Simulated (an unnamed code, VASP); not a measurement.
## V3F in VASP and in the unnamed code

```
V F
1.0
     5.24040    0.00000    0.00000
    -2.62020    4.53832    0.00000
     0.00000    0.00000    4.20623
V F
6 2
Direct
  0.83300 0.66600 0.25000
  0.16700 0.83300 0.75000
  0.33400 0.16700 0.25000
  0.16700 0.33400 0.75000
  0.83300 0.16700 0.25000
  0.66600 0.83300 0.75000
  0.33333 0.66667 0.25000
  0.66667 0.33333 0.75000
```

Alike in both runs: task relaxation of cell and atoms; functional PBE; k mesh 6 × 6 × 4; occupations gaussian, width 0.1 eV; no spin polarisation.

|  | VASP | unnamed code |
| --- | --- | --- |
| version | VASP 6.6.1 | unnamed code |
| potentials or method | VASP PAW PBE potentials, release 64 (V_sv, F) | scalar-relativistic, plane waves, PAW |
| plane-wave cutoff (eV) | 600 | 420 |
| valence electrons in the cell | 92 | 92 |

```tsv
	VASP	unnamed code	unnamed code less VASP
gap on the k mesh at the Fermi level, each at its own relaxed structure (eV)	none	none	-
relaxed volume (Å³/atom)	13.35	13.33	-0.020
relaxed length of the cell vector where the two differ most in proportion (Å)	4.279	4.263	-0.0163
```

A gap of «none» marks a metal or a gap that the smearing closes.

The k mesh is coarse, so the values compare programs but aren't converged.

Run times:

- unnamed code: 77 s of wall time on 1 thread of an AMD EPYC 7R43 (Zen 3), started by `dft run input.yaml --threads 1 --pin off --max-ram 2560MiB --backend cpu --events-out ev --progress --plain --runs-dir out`.

Each run was timed once on a host shared with other jobs, which can slow it. The unnamed code's time covers its whole relaxation, of 7 steps. The unnamed code was a development build.
